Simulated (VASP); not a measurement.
A run of VASP 6.6.1:

File INCAR:

```
SYSTEM = Mo3W
PREC = Accurate
ENCUT = 500
EDIFF = 1E-6
ISMEAR = 0
SIGMA = 0.1
LREAL = .False.
LASPH = .True.
NELM = 120
ALGO = Normal
ISIF = 2
LWAVE = .False.
LCHARG = .False.
GGA = PE
NBANDS = 66
GGA_COMPAT = .False.
```

File KPOINTS:

```
regular mesh
0
Gamma
  12 12 8
  0 0 0
```

The input POSCAR:

```
Mo3W
1.0
    5.5216566645      0.0000000000      0.0000000000
   -2.7608283323      4.7818949424      0.0000000000
    0.0000000000      0.0000000000      4.9125038069
Mo W
6 2
Direct
    0.1669137369      0.3338274737      0.2500000000
    0.6661725263      0.8330862631      0.2500000000
    0.1669137369      0.8330862631      0.2500000000
    0.8330862631      0.6661725263      0.7500000000
    0.3338274737      0.1669137369      0.7500000000
    0.8330862631      0.1669137369      0.7500000000
    0.3333333333      0.6666666667      0.7500000000
    0.6666666667      0.3333333333      0.2500000000
```

Potentials or basis: VASP PAW PBE potentials, release 64 (Mo_sv, W_sv).

Run with:

```console
$ cat potpaw_PBE.64/Mo_sv/POTCAR potpaw_PBE.64/W_sv/POTCAR > POTCAR
$ mpirun -np 1 vasp_std > vasp.out
```

Hardware: 1 thread of Oxide Virtual Turin-like Processor, with other jobs on the host.

**Question.** How long does it take, and how much memory?

**Answer.** Wall time 21 min on 1 thread of Oxide Virtual Turin-like Processor, with other jobs on the host, peak memory 0.59 GiB. Counts: scf iterations 13, k points 95.
